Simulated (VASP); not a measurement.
# Be2ZnTe5 (P6/mmm) in VASP: single point with PBE

Aim: the single point of Be2ZnTe5 with PBE.

Program: VASP 6.6.1. These are calculated values, not measurements. Logs are shortened: lines on timing, memory, paths and dates and some standing lists are left out, and cuts for length are marked.

## (1) The cell of the first run

It takes space group P6/mmm (No. 191, hexagonal). The conventional cell has a = 5.551 Å, b = 5.551 Å, c = 9.051 Å, α = 90.00°, β = 90.00°, γ = 120.00°. Be (site symmetry 6mm) has 1 Zn at 2.16 Å and 1 Te at 2.36 Å within 2.9 Å. Zn (site symmetry 6/mmm) has 2 Be at 2.16 Å within 2.9 Å. Within 4.2 Å of Te (site symmetry -6m2) lie 6 Te at 3.20 Å and 6 Be at 3.98 Å. Within 3.3 Å of Te (site symmetry 6/mmm) lie 2 Be at 2.36 Å and 6 Te at 3.20 Å. Within 4.2 Å of Te (site symmetry -6m2) lie 3 Te at 3.20 Å and 3 Zn at 3.20 Å and 6 Be at 3.87 Å.

The cell was generated, and may not be a known phase.

## (2) Single point, PBE

Contents of INCAR:

```
PREC = Accurate ; ENCUT = 600
EDIFF = 1E-6 ; ISMEAR = 0
SIGMA = 0.2 ; LREAL = F
LASPH = T ; NELM = 120
ALGO = Normal ; ISIF = 2
LWAVE = F ; LCHARG = F
GGA = PE ; NBANDS = 33
GGA_COMPAT = F
```

Contents of KPOINTS:

```
regular mesh
0
Gamma
  4 4 2
```

Contents of POSCAR:

```
Be2ZnTe5
1.0
    5.5505457600      0.0000000000      0.0000000000
   -2.7752728800      4.8069136330      0.0000000000
    0.0000000000      0.0000000000      9.0512777880
Be Zn Te
2 1 5
Direct
    0.0000000000      0.0000000000      0.7609169721
    0.0000000000      0.0000000000      0.2390830279
    0.0000000000      0.0000000000      0.0000000000
    0.3333333333      0.6666666667      0.5000000000
    0.6666666667      0.3333333333      0.5000000000
    0.0000000000      0.0000000000      0.5000000000
    0.3333333333      0.6666666667      0.0000000000
    0.6666666667      0.3333333333      0.0000000000
```

Potentials or basis: VASP PAW PBE potentials, release 64 (Be, Zn, Te).

Run with:

```console
$ cat potpaw_PBE.64/Be/POTCAR potpaw_PBE.64/Zn/POTCAR potpaw_PBE.64/Te/POTCAR > POTCAR
$ mpirun -np 1 vasp_std > vasp.out
```

OUTCAR:

```text
PREC = Accurate
   ENCUT = 600
   EDIFF = 1E-6
   ISMEAR = 0
   LREAL = F
   LASPH = T
   NELM = 120
   ISIF = 2
   GGA = PE

 ion  position               nearest neighbor table
   1  0.000  0.000  0.761-   3 2.16   6 2.36
   2  0.000  0.000  0.239-   3 2.16   6 2.36
   3  0.000  0.000  0.000-   1 2.16   2 2.16   7 3.20   8 3.20   7 3.20   8 3.20   8 3.20   7 3.20

   4  0.333  0.667  0.500-   5 3.20   6 3.20   5 3.20   6 3.20   6 3.20   5 3.20
   5  0.667  0.333  0.500-   4 3.20   6 3.20   4 3.20   6 3.20   6 3.20   4 3.20
   6  0.000  0.000  0.500-   1 2.36   2 2.36   4 3.20   5 3.20   4 3.20   5 3.20   5 3.20   4 3.20

   7  0.333  0.667  0.000-   8 3.20   3 3.20   8 3.20   3 3.20   3 3.20   8 3.20
   8  0.667  0.333  0.000-   7 3.20   3 3.20   7 3.20   3 3.20   3 3.20   7 3.20

  LATTYP: Found a hexagonal cell.
 ALAT       =     5.5505457600
 C/A-ratio  =     1.6307005075

  Lattice vectors:

 A1 = (   5.5505457600,   0.0000000000,   0.0000000000)
 A2 = (  -2.7752728800,   4.8069136330,   0.0000000000)
 A3 = (   0.0000000000,   0.0000000000,   9.0512777880)

Analysis of symmetry for initial positions (statically):
=====================================================================
 Subroutine PRICEL returns:
 Original cell was already a primitive cell.

 Routine SETGRP: Setting up the symmetry group for a
 hexagonal supercell.

 Subroutine GETGRP returns: Found 24 space group operations
 (whereof 24 operations were pure point group operations)
 out of a pool of 24 trial point group operations.

The static configuration has the point symmetry D_6h.

Analysis of symmetry for dynamics (positions and initial velocities):
=====================================================================
 Subroutine PRICEL returns:
 Original cell was already a primitive cell.

 Routine SETGRP: Setting up the symmetry group for a
 hexagonal supercell.

 Subroutine GETGRP returns: Found 24 space group operations
 (whereof 24 operations were pure point group operations)
 out of a pool of 24 trial point group operations.

The dynamic configuration has the point symmetry D_6h.

 Subroutine INISYM returns: Found 24 space group operations
 (whereof 24 operations are pure point group operations),
 and found     1 'primitive' translations

----------------------------------------------------------------------------------------

                                     Primitive cell

  volume of cell :     241.4971

  direct lattice vectors                    reciprocal lattice vectors
     5.550545760  0.000000000  0.000000000     0.180162464  0.104016847  0.000000000
    -2.775272880  4.806913633  0.000000000     0.000000000  0.208033694  0.000000000
     0.000000000  0.000000000  9.051277788     0.000000000  0.000000000  0.110481638

  length of vectors
     5.550545760  5.550545760  9.051277788     0.208033694  0.208033694  0.110481638

  position of ions in fractional coordinates (direct lattice)
     0.000000000  0.000000000  0.760916972
     0.000000000  0.000000000  0.239083028
     0.000000000  0.000000000  0.000000000
     0.333333333  0.666666667  0.500000000
     0.666666667  0.333333333  0.500000000
     0.000000000  0.000000000  0.500000000
     0.333333333  0.666666667  0.000000000
     0.666666667  0.333333333  0.000000000

  ion indices of the primitive-cell ions
   primitive index   ion index
                 1           1
                 2           2
                 3           3
                 4           4
                 5           5
                 6           6
                 7           7
                 8           8

----------------------------------------------------------------------------------------

 KPOINTS: regular mesh

Automatic generation of k-mesh.
 Grid dimensions read from file:
 generate k-points for:    4    4    2

 Generating k-lattice:

  Cartesian coordinates                     Fractional coordinates (reciprocal lattice)
     0.045040616  0.026004212  0.000000000     0.250000000  0.000000000  0.000000000
     0.000000000  0.052008424  0.000000000     0.000000000  0.250000000  0.000000000
     0.000000000  0.000000000  0.055240819     0.000000000  0.000000000  0.500000000

  Length of vectors
     0.052008424  0.052008424  0.055240819

  Shift w.r.t. Gamma in fractional coordinates (k-lattice)
     0.000000000  0.000000000  0.000000000

 Subroutine IBZKPT returns following result:
 ===========================================

 Found      8 irreducible k-points:

 Following reciprocal coordinates:
            Coordinates               Weight
  0.000000  0.000000  0.000000      1.000000
  0.250000 -0.000000  0.000000      6.000000
  0.500000 -0.000000  0.000000      3.000000
  0.250000  0.250000  0.000000      6.000000
  0.000000  0.000000  0.500000      1.000000
  0.250000 -0.000000  0.500000      6.000000
  0.500000 -0.000000  0.500000      3.000000
  0.250000  0.250000  0.500000      6.000000
   k-points           NKPTS =      8   k-points in BZ     NKDIM =      8   number of bands    NBANDS=     33
   number of dos      NEDOS =    301   number of ions     NIONS =      8
   total plane-waves  NPLWV = 165888
   dimension x,y,z NGX =    48 NGY =   48 NGZ =   72
   dimension x,y,z NGXF=    96 NGYF=   96 NGZF=  144
   ions per type =               2   1   5
   NGX,Y,Z   is equivalent  to a cutoff of  14.38, 14.38, 13.22 a.u.
   NGXF,Y,Z  is equivalent  to a cutoff of  28.75, 28.75, 26.45 a.u.
 SYSTEM =  unknown system
   PREC   = accura    normal or accurate (medium, high low for compatibility)
   ISTART =      0    job   : 0-new  1-cont  2-samecut
   ICHARG =      2    charge: 1-file 2-atom 10-const
   ISPIN  =      1    spin polarized calculation?
   LNONCOLLINEAR =      F non collinear calculations
   LSORBIT =      F    spin-orbit coupling
   LASPH  =      T    aspherical Exc in radial PAW
   ENCUT  =  600.0 eV  44.10 Ry    6.64 a.u.  11.09 11.09 18.08*2*pi/ulx,y,z
   NELM   =    120;   NELMIN=  2; NELMDL= -5     # of ELM steps
   EDIFF  = 0.1E-05   stopping-criterion for ELM
   LREAL  =      F    real-space projection
   EDIFFG = 0.1E-04   stopping-criterion for IOM
   NSW    =      0    number of steps for IOM
   IBRION =     -1    ionic relax: 0-MD 1-quasi-New 2-CG
   NFREE  =      0    steps in history (QN), initial steepest desc. (CG)
   ISIF   =      2    stress and relaxation
   ISYM   =      2    0-nonsym 1-usesym 2-fastsym
   POTIM  = 0.5000    time-step for ionic-motion
   TEBEG  =    0.0;   TEEND  =   0.0 temperature during run
   PSTRESS=    0.0 pullay stress
   NELECT =      46.0000    total number of electrons
   NUPDOWN=      -1.0000    fix difference up-down
   EMIN   =  10.00;   EMAX   =-10.00  energy-range for DOS
   EFERMI =   0.00;   METHOD = LEGACY
   ISMEAR =     0;   SIGMA  =   0.20  broadening in eV -4-tet -1-fermi 0-gaus
   EFERMI_NEDOS =   21; number of points for ismear=-14 and -15
   IALGO  =     38    algorithm
   IMIX   =      4    mixing-type and parameters
     AMIX     =   0.40;   BMIX     =  1.00
     AMIX_MAG =   1.60;   BMIX_MAG =  1.00
  volume/ion in A,a.u.               =      30.19       203.71
  Fermi-wavevector in a.u.,A,eV,Ry     =   0.941941  1.780009 12.071795  0.887252
  Thomas-Fermi vector in A             =   2.069501
   LORBIT       =      0    0 simple, 1 ext, 2 COOP (PROOUT), +10 PAW based schemes
   GGA     = PE    functional components
   LHFCALC =     F    Hartree Fock is set to
   AEXX    =    0.0000 exact exchange contribution
   IVDW    =     0    specifies the selected vdW correction
   LEPSILON=     F    determine dielectric tensor
   LRPA    =     F    only Hartree local field effects (RPA)
 non-spin polarized calculation
 Gauss-broadening in eV      SIGMA  =   0.20
  energy-cutoff  :      600.00
  volume of cell :      241.50
 maximum number of plane-waves:      8080
 NGX is ok and might be reduce to    48

 number of electron      46.0000013 magnetization

 Free energy of the ion-electron system (eV)
  ---------------------------------------------------
  ext. energy  EPLUGINS =         0.00000000
  ---------------------------------------------------
  free energy    TOTEN  =       -18.60623777 eV

  energy without entropy =      -18.44923903  energy(sigma->0) =      -18.52773840

 E-fermi :   4.1246     XC(G=0):  -8.6092

 val. band max:        4.0602861544   @ k =   0.5000  -0.0000   0.0000
 cond. band min:       4.1478858500   @ k =   0.2500   0.2500   0.0000
 fundamental gap:      0.0875996955
 Fermi energy:         4.1245613653

 k-point     1 :       0.0000    0.0000    0.0000
  band No.  band energies     occupation
      1      -9.6765      2.00000
      2      -7.8961      2.00000
      3      -6.2599      2.00000
      4      -5.4213      2.00000
      5      -4.9688      2.00000
      6      -2.9950      2.00000
[... 25 lines left out ...]
     32       8.2694      0.00000
     33       8.8606      0.00000

 k-point     2 :       0.2500   -0.0000    0.0000
  band No.  band energies     occupation
      1      -9.3305      2.00000
      2      -7.6161      2.00000
      3      -6.8093      2.00000
      4      -5.9535      2.00000
      5      -5.5459      2.00000
      6      -2.9942      2.00000
[... 25 lines left out ...]
     32       7.7412      0.00000
     33       9.1285      0.00000
[... 178 lines left out ...]
     32       7.5546      0.00000
     33       8.3899      0.00000

 k-point     8 :       0.2500    0.2500    0.5000
  band No.  band energies     occupation
      1      -8.7330      2.00000
      2      -7.3475      2.00000
      3      -7.1300      2.00000
      4      -6.7984      2.00000
      5      -6.2520      2.00000
      6      -2.9995      2.00000
[... 25 lines left out ...]
     32       7.3740      0.00000
     33       8.4143      0.00000

------------------------ aborting loop because EDIFF is reached ----------------------------------------

  FORCE on cell =-STRESS in cart. coord.  units (eV):
  Direction    XX          YY          ZZ          XY          YZ          ZX
  --------------------------------------------------------------------------------------
  -------------------------------------------------------------------------------------
  Total       -0.1104441     -0.1104441      0.1643873      0.0000000      0.0000000      0.0000000
  in kB       -0.7327253     -0.7327253      1.0906035      0.0000000      0.0000000      0.0000000
  external PRESSURE =      -0.1249490 kB  Pullay stress =       0.0000000 kB

 VOLUME and BASIS-vectors are now :
 -----------------------------------------------------------------------------
  energy-cutoff  :      600.00
  volume of cell :      241.50
      direct lattice vectors                 reciprocal lattice vectors
     5.550545760  0.000000000  0.000000000     0.180162464  0.104016847  0.000000000
    -2.775272880  4.806913633  0.000000000     0.000000000  0.208033694  0.000000000
     0.000000000  0.000000000  9.051277788     0.000000000  0.000000000  0.110481638

 POSITION                                       TOTAL-FORCE (eV/Angst)
 -----------------------------------------------------------------------------------
      0.00000      0.00000      6.88727         0.000000     -0.000000      0.007433
      0.00000      0.00000      2.16401         0.000000     -0.000000     -0.007433
      0.00000      0.00000      0.00000         0.000000      0.000000      0.000000
     -0.00000      3.20461      4.52564        -0.000000      0.000000      0.000000
      2.77527      1.60230      4.52564         0.000000     -0.000000     -0.000000
      0.00000      0.00000      4.52564         0.000000      0.000000      0.000000
     -0.00000      3.20461      0.00000         0.000000     -0.000000      0.000000
      2.77527      1.60230      0.00000        -0.000000      0.000000     -0.000000
 -----------------------------------------------------------------------------------
    total drift:                                0.000000     -0.000000      0.000000

  FREE ENERGIE OF THE ION-ELECTRON SYSTEM (eV)
  ---------------------------------------------------
  free  energy   TOTEN  =       -18.6062377654 eV

  energy  without entropy=      -18.4492390334  energy(sigma->0) =      -18.52773840
```

Run time: 1.9 min. Hardware: 1 thread of Intel Xeon 8481C, shared host; peak memory 0.43 GiB.

Results:

```
Free energy            : -18.6062 eV
Pressure               : 0.0 GPa
Largest force          : 0.007 eV/Å
Band gap on the k mesh : zero (bands 23 and 24 overlap by 0.32 eV)
```

Forces in eV/Å, atoms in the order of the input:
```
Be   0.000  0.000  0.007
Be   0.000  0.000 -0.007
Zn   0.000  0.000  0.000
Te   0.000  0.000  0.000
Te   0.000  0.000  0.000
Te   0.000  0.000  0.000
Te   0.000  0.000  0.000
Te   0.000  0.000  0.000
```

Levels at points of the mesh, in eV from the Fermi level:
```tsv
k point	band 20	band 21	band 22	band 23	band 24	band 25	band 26	band 27
(0.00, 0.00, 0.00)	-1.78	-1.46	-1.46	-0.54	0.35	0.59	0.68	1.70
(0.50, 0.00, 0.00)	-1.13	-0.32	-0.15	-0.06	0.03	0.31	0.70	1.22
(0.00, 0.00, 0.50)	-1.91	-1.53	-1.53	-0.19	-0.09	0.13	2.29	2.35
(0.50, 0.00, 0.50)	-1.21	-0.51	-0.15	-0.11	0.04	0.32	0.73	1.41
```

Caveat: semilocal functionals underestimate gaps, and a narrow one can read as zero; spin-orbit coupling is left out, which moves the levels of the heavy elements.

The gap in the log of VASP goes by the Fermi energy; the results here count the filled bands.